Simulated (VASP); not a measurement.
# Fe (Im-3m) in VASP: single point with r2SCAN

Aim: the single point of Fe with r2SCAN.

All numbers are computed with VASP 6.6.1; they aren't measurements. Logs are shortened: lines on timing, memory, paths and dates and some standing lists are left out, and cuts for length are marked.

## 1. The cell of the first run

Symmetry: Im-3m, No. 229, cubic system. The conventional cell has a = 2.886 Å, b = 2.886 Å, c = 2.886 Å, α = 90.00°, β = 90.00°, γ = 90.00°. Fe (site symmetry m-3m) has 14 Fe at 2.50 to 2.89 Å within 3.3 Å.

## 2. Single point, r2SCAN, collinear spin, ferromagnetic start

POSCAR reads:

```
Fe
1.0
   -1.4430000000      1.4430000000      1.4430000000
    1.4430000000     -1.4430000000      1.4430000000
    1.4430000000      1.4430000000     -1.4430000000
Fe
1
Direct
    0.0000000000      0.0000000000      0.0000000000
```

INCAR.step1 reads:

```
PREC = Accurate
ENCUT = 660
ISMEAR = -1
SIGMA = 0.05
LREAL = F
LASPH = T
NELM = 200
ISPIN = 2
MAGMOM = 2.28
NUPDOWN = 2.28
LMAXMIX = 4
NBANDS = 14
GGA = PE
ALGO = Normal
EDIFF = 1E-5
LWAVE = T
LCHARG = F
GGA_COMPAT = F
```

INCAR.step2 reads:

```
PREC = Accurate
ENCUT = 660
EDIFF = 1E-6
ISMEAR = -1
SIGMA = 0.05
LREAL = F
LASPH = T
NELM = 200
ALGO = Normal
ISIF = 2
LWAVE = F
LCHARG = F
ISPIN = 2
MAGMOM = 2.28
LORBIT = 11
NUPDOWN = 2.28
LMAXMIX = 4
METAGGA = R2SCAN
LMIXTAU = T
NBANDS = 14
ISTART = 1
GGA_COMPAT = F
```

KPOINTS reads:

```
regular mesh
0
Gamma
  14 14 14
```

Potentials or basis: VASP PAW PBE potentials, release 64 (Fe).

The run is started by

```bash
> cat potpaw_PBE.64/Fe/POTCAR > POTCAR
> cp INCAR.step1 INCAR
> mpirun -np 1 vasp_std > vasp.out
> cp INCAR.step2 INCAR
> mpirun -np 1 vasp_std > vasp.out
```

OUTCAR:

```text
PREC = Accurate
   ENCUT = 660
   EDIFF = 1E-6
   ISMEAR = -1
   LREAL = F
   LASPH = T
   NELM = 200
   ISIF = 2
   ISPIN = 2
   LORBIT = 11
   NUPDOWN = 2.28
   METAGGA = R2SCAN
   ISTART = 1

 ion  position               nearest neighbor table
   1  0.000  0.000  0.000-

  LATTYP: Found a body centered cubic cell.
 ALAT       =     2.8860000000

  Lattice vectors:

 A1 = (  -1.4430000000,   1.4430000000,   1.4430000000)
 A2 = (   1.4430000000,  -1.4430000000,   1.4430000000)
 A3 = (   1.4430000000,   1.4430000000,  -1.4430000000)

Analysis of symmetry for initial positions (statically):
=====================================================================
 Subroutine PRICEL returns:
 Original cell was already a primitive cell.

 Routine SETGRP: Setting up the symmetry group for a
 body centered cubic supercell.

 Subroutine GETGRP returns: Found 48 space group operations
 (whereof 48 operations were pure point group operations)
 out of a pool of 48 trial point group operations.

The static configuration has the point symmetry O_h .

Analysis of symmetry for dynamics (positions and initial velocities):
=====================================================================
 Subroutine PRICEL returns:
 Original cell was already a primitive cell.

 Routine SETGRP: Setting up the symmetry group for a
 body centered cubic supercell.

 Subroutine GETGRP returns: Found 48 space group operations
 (whereof 48 operations were pure point group operations)
 out of a pool of 48 trial point group operations.

The dynamic configuration has the point symmetry O_h .

Analysis of structural, dynamic, and magnetic symmetry:
=====================================================================
 Subroutine PRICEL returns:
 Original cell was already a primitive cell.

 Routine SETGRP: Setting up the symmetry group for a
 body centered cubic supercell.

 Subroutine GETGRP returns: Found 48 space group operations
 (whereof 48 operations were pure point group operations)
 out of a pool of 48 trial point group operations.

The overall configuration has the point symmetry O_h .

 Subroutine INISYM returns: Found 48 space group operations
 (whereof 48 operations are pure point group operations),
 and found     1 'primitive' translations

----------------------------------------------------------------------------------------

                                     Primitive cell

  volume of cell :      12.0187

  direct lattice vectors                    reciprocal lattice vectors
    -1.443000000  1.443000000  1.443000000     0.000000000  0.346500347  0.346500347
     1.443000000 -1.443000000  1.443000000     0.346500347  0.000000000  0.346500347
     1.443000000  1.443000000 -1.443000000     0.346500347  0.346500347  0.000000000

  length of vectors
     2.499349315  2.499349315  2.499349315     0.490025489  0.490025489  0.490025489

  position of ions in fractional coordinates (direct lattice)
     0.000000000  0.000000000  0.000000000

  ion indices of the primitive-cell ions
   primitive index   ion index
                 1           1

----------------------------------------------------------------------------------------

 KPOINTS: regular mesh

Automatic generation of k-mesh.
 Grid dimensions read from file:
 generate k-points for:   14   14   14

 Generating k-lattice:

  Cartesian coordinates                     Fractional coordinates (reciprocal lattice)
     0.000000000  0.024750025  0.024750025     0.071428571  0.000000000  0.000000000
     0.024750025  0.000000000  0.024750025     0.000000000  0.071428571  0.000000000
     0.024750025  0.024750025  0.000000000     0.000000000  0.000000000  0.071428571

  Length of vectors
     0.035001821  0.035001821  0.035001821

  Shift w.r.t. Gamma in fractional coordinates (k-lattice)
     0.000000000  0.000000000  0.000000000

 Subroutine IBZKPT returns following result:
 ===========================================

 Found    104 irreducible k-points:

 Following reciprocal coordinates:
            Coordinates               Weight
  0.000000  0.000000  0.000000      1.000000
  0.071429  0.000000  0.000000     12.000000
  0.142857  0.000000  0.000000     12.000000
  0.214286  0.000000  0.000000     12.000000
  0.285714  0.000000  0.000000     12.000000
  0.357143  0.000000  0.000000     12.000000
[... 16 lines left out ...]
  0.285714  0.285714  0.000000     24.000000
  0.357143  0.285714  0.000000     24.000000
 [... further k-points ...]
   k-points           NKPTS =    104   k-points in BZ     NKDIM =    104   number of bands    NBANDS=     14
   number of dos      NEDOS =    301   number of ions     NIONS =      1
   total plane-waves  NPLWV =  13824
   dimension x,y,z NGX =    24 NGY =   24 NGZ =   24
   dimension x,y,z NGXF=    48 NGYF=   48 NGZF=   48
   ions per type =               1
   NGX,Y,Z   is equivalent  to a cutoff of  15.96, 15.96, 15.96 a.u.
   NGXF,Y,Z  is equivalent  to a cutoff of  31.93, 31.93, 31.93 a.u.
 SYSTEM =  unknown system
   PREC   = accura    normal or accurate (medium, high low for compatibility)
   ISTART =      1    job   : 0-new  1-cont  2-samecut
   ICHARG =      0    charge: 1-file 2-atom 10-const
   ISPIN  =      2    spin polarized calculation?
   LNONCOLLINEAR =      F non collinear calculations
   LSORBIT =      F    spin-orbit coupling
   LASPH  =      T    aspherical Exc in radial PAW
   ENCUT  =  660.0 eV  48.51 Ry    6.96 a.u.   5.24  5.24  5.24*2*pi/ulx,y,z
   NELM   =    200;   NELMIN=  2; NELMDL=  0     # of ELM steps
   EDIFF  = 0.1E-05   stopping-criterion for ELM
   LREAL  =      F    real-space projection
   EDIFFG = 0.1E-04   stopping-criterion for IOM
   NSW    =      0    number of steps for IOM
   IBRION =     -1    ionic relax: 0-MD 1-quasi-New 2-CG
   NFREE  =      0    steps in history (QN), initial steepest desc. (CG)
   ISIF   =      2    stress and relaxation
   ISYM   =      2    0-nonsym 1-usesym 2-fastsym
   POTIM  = 0.5000    time-step for ionic-motion
   TEBEG  =    0.0;   TEEND  =   0.0 temperature during run
   PSTRESS=    0.0 pullay stress
   NELECT =       8.0000    total number of electrons
   NUPDOWN=       2.2800    fix difference up-down
   EMIN   =  10.00;   EMAX   =-10.00  energy-range for DOS
   EFERMI =   0.00;   METHOD = LEGACY
   ISMEAR =    -1;   SIGMA  =   0.05  broadening in eV -4-tet -1-fermi 0-gaus
   EFERMI_NEDOS =   21; number of points for ismear=-14 and -15
   IALGO  =     38    algorithm
   IMIX   =      4    mixing-type and parameters
     AMIX     =   0.40;   BMIX     =  1.00
     AMIX_MAG =   1.60;   BMIX_MAG =  1.00
  volume/ion in A,a.u.               =      12.02        81.11
  Fermi-wavevector in a.u.,A,eV,Ry     =   1.429394  2.701162 27.798962  2.043166
  Thomas-Fermi vector in A             =   2.549352
   LORBIT       =     11    0 simple, 1 ext, 2 COOP (PROOUT), +10 PAW based schemes
   METAGGA = R2SCAN    functional components
   LHFCALC =     F    Hartree Fock is set to
   AEXX    =    0.0000 exact exchange contribution
   IVDW    =     0    specifies the selected vdW correction
   LEPSILON=     F    determine dielectric tensor
   LRPA    =     F    only Hartree local field effects (RPA)
 spin polarized calculation
  energy-cutoff  :      660.00
  volume of cell :       12.02
 maximum number of plane-waves:       476
 NGX is ok and might be reduce to    24

 number of electron       7.9999998 magnetization       2.2799999

 Free energy of the ion-electron system (eV)
  ---------------------------------------------------
  ext. energy  EPLUGINS =         0.00000000
  ---------------------------------------------------
  free energy    TOTEN  =       -14.27037743 eV

  energy without entropy =      -14.26103207  energy(sigma->0) =      -14.26570475

 E-fermi :   5.2625     XC(G=0): -13.9175

 val. band max:        5.2447827989   @ k =  -0.4286   0.5000   0.2143
 cond. band min:       4.6755951190   @ k =  -0.2143   0.3571   0.0714
 fundamental gap:     -0.5691876800
 Fermi energy:         4.6549756183

 spin component 1

 k-point     1 :       0.0000    0.0000    0.0000
  band No.  band energies     occupation
      1      -3.0677      1.00000
      2       2.4696      1.00000
      3       2.4696      1.00000
      4       2.4696      1.00000
      5       3.4339      1.00000
      6       3.4340      1.00000
      7      30.7702      0.00000
      8      30.7702      0.00000
      9      30.7702      0.00000
     10      35.4207      0.00000
     11      35.4207      0.00000
     12      37.1084      0.00000
     13      37.1084      0.00000
     14      37.1085      0.00000

 k-point     2 :       0.0714    0.0000    0.0000
  band No.  band energies     occupation
      1      -2.8592      1.00000
      2       2.4186      1.00000
      3       2.4673      1.00000
      4       2.5749      1.00000
      5       3.3860      1.00000
      6       3.4380      1.00000
      7      29.2150      0.00000
      8      30.3834      0.00000
      9      30.5198      0.00000
     10      34.6525      0.00000
     11      34.7674      0.00000
     12      35.0454      0.00000
     13      36.4098      0.00000
     14      37.7669      0.00000
[... 343 lines left out ...]
      1       1.1533      1.00000
      2       1.5617      1.00000
      3       2.1373      1.00000
      4       3.5993      1.00000
      5       3.9018      1.00000
      6       9.0431      0.00000
      7      14.1223      0.00000
      8      15.4169      0.00000
      9      24.3732      0.00000
     10      32.5615      0.00000
     11      34.8317      0.00000
     12      41.5774      0.00000
     13      44.1846      0.00000
     14      45.3318      0.00000

 k-point    24 :       0.3571    0.2857    0.0000
  band No.  band energies     occupation
      1       1.1956      1.00000
      2       1.6530      1.00000
      3       2.0083      1.00000
      4       3.6878      1.00000
      5       3.8813      1.00000
      6      10.6672      0.00000
      7      12.4501      0.00000
      8      14.9160      0.00000
      9      24.2295      0.00000
     10      33.0240      0.00000
     11      34.6211      0.00000
     12      41.0335      0.00000
     13      44.6981      0.00000
     14      48.6987      0.00000

 [... further k-points ...]

 spin component 2

 k-point     1 :       0.0000    0.0000    0.0000
  band No.  band energies     occupation
      1      -3.7744      1.00000
      2       5.2349      0.63479
      3       5.2349      0.63477
      4       5.2349      0.63476
      5       7.6976      0.00000
      6       7.6977      0.00000
      7      30.3495      0.00000
      8      30.3495      0.00000
      9      30.3495      0.00000
     10      35.9975      0.00000
     11      35.9977      0.00000
     12      38.4595      0.00000
     13      38.4595      0.00000
     14      38.4597      0.00000

 k-point     2 :       0.0714    0.0000    0.0000
  band No.  band energies     occupation
      1      -3.5585      1.00000
      2       5.1630      0.87970
      3       5.2174      0.71125
      4       5.3556      0.13444
      5       7.6180      0.00000
      6       7.7022      0.00000
      7      29.0886      0.00000
      8      30.0713      0.00000
      9      30.2303      0.00000
     10      35.4680      0.00000
     11      36.4319      0.00000
     12      36.5969      0.00000
     13      37.0737      0.00000
     14      39.0207      0.00000
[... 343 lines left out ...]
      1       2.8299      1.00000
      2       3.6665      1.00000
      3       4.0215      1.00000
      4       7.3836      0.00000
      5       7.7696      0.00000
      6      10.7625      0.00000
      7      15.2039      0.00000
      8      16.5378      0.00000
      9      25.2132      0.00000
     10      32.8948      0.00000
     11      35.3521      0.00000
     12      43.3392      0.00000
     13      45.3598      0.00000
     14      46.7205      0.00000

 k-point    24 :       0.3571    0.2857    0.0000
  band No.  band energies     occupation
      1       3.1365      1.00000
      2       3.7299      1.00000
      3       3.8228      1.00000
      4       7.4898      0.00000
      5       7.6898      0.00000
      6      11.9896      0.00000
      7      13.7740      0.00000
      8      16.0691      0.00000
      9      25.0722      0.00000
     10      33.3967      0.00000
     11      35.0099      0.00000
     12      42.9345      0.00000
     13      46.0189      0.00000
     14      50.0102      0.00000

 [... further k-points ...]

------------------------ aborting loop because EDIFF is reached ----------------------------------------

  FORCE on cell =-STRESS in cart. coord.  units (eV):
  Direction    XX          YY          ZZ          XY          YZ          ZX
  --------------------------------------------------------------------------------------
  -------------------------------------------------------------------------------------
  Total       -1.0015098     -1.0015098     -1.0015098      0.0000000     -0.0000000      0.0000000
  in kB     -133.5078532   -133.5078532   -133.5078532      0.0000000     -0.0000000      0.0000000
  external PRESSURE =    -133.5078532 kB  Pullay stress =       0.0000000 kB

 VOLUME and BASIS-vectors are now :
 -----------------------------------------------------------------------------
  energy-cutoff  :      660.00
  volume of cell :       12.02
      direct lattice vectors                 reciprocal lattice vectors
    -1.443000000  1.443000000  1.443000000     0.000000000  0.346500347  0.346500347
     1.443000000 -1.443000000  1.443000000     0.346500347  0.000000000  0.346500347
     1.443000000  1.443000000 -1.443000000     0.346500347  0.346500347  0.000000000

 POSITION                                       TOTAL-FORCE (eV/Angst)
 -----------------------------------------------------------------------------------
      0.00000      0.00000      0.00000         0.000000      0.000000      0.000000
 -----------------------------------------------------------------------------------
    total drift:                               -0.000000      0.000000      0.000000

  FREE ENERGIE OF THE ION-ELECTRON SYSTEM (eV)
  ---------------------------------------------------
  free  energy   TOTEN  =       -14.2703774322 eV

  energy  without entropy=      -14.2610320724  energy(sigma->0) =      -14.26570475

 total charge

# of ion       s       p       d       tot
------------------------------------------
    1        0.463   0.522   6.178   7.163

 magnetization (x)

# of ion       s       p       d       tot
------------------------------------------
    1       -0.019  -0.122   2.502   2.362
```

Wall time 3.2 min (1 thread of Intel Xeon 8481C, shared host); peak memory 0.18 GiB.

Results:

```yaml
Free_energy: -14.2704 eV
Pressure: -13.4 GPa
Net_moment: 2.28 μB per cell
Site_moments: Fe +2.36 μB
Valence_electrons_inside_the_program's_atomic_spheres: Fe 7.16
```

Caveat: the cell stands under tension; the PAW data sets were made with another functional, which shifts forces and pressure a little; the total moment is fixed, so each spin has its own Fermi level and the state may be an excited one.
